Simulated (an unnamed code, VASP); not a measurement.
**Ga in VASP and in the unnamed code**

```xyz
1
Lattice="-1.4823 1.4823 1.4823 1.4823 -1.4823 1.4823 1.4823 1.4823 -1.4823" Properties=species:S:1:pos:R:3 pbc="T T T"
Ga    0.0000    0.0000    0.0000
```

Alike in both runs: task relaxation of cell and atoms; functional PBE; k mesh 17 × 17 × 17; occupations fermi-dirac, width 0.03 eV; no spin polarisation.

|  | VASP | unnamed code |
| --- | --- | --- |
| version | VASP 6.6.1 | unnamed code |
| potentials or method | VASP PAW PBE potentials, release 64 (Ga_d) | PAW with the unnamed code's default frozen-core files, scalar-relativistic |
| plane-wave cutoff (eV) | 600 | 420 |
| valence electrons in the cell | 13 | 13 |

```tsv
	VASP	unnamed code	unnamed code less VASP
relaxed volume (Å³/atom)	19.21	19.24	+0.027
relaxed cell length with the largest relative difference (Å)	2.922	2.924	+0.0014
```

Noted on VASP's run: the volume moved by over 15 %.

Time and hardware:

- unnamed code: 14 s of wall time on 1 thread of an Arm Neoverse V2, started by `dft run input.yaml --threads 1 --pin off --max-ram 2048MiB --backend cpu --events-out ev --progress --plain --runs-dir out`.

Each run was timed once on a shared host, so it is rough. The unnamed code's time covers its whole relaxation, of 11 steps. The unnamed code was a development build.
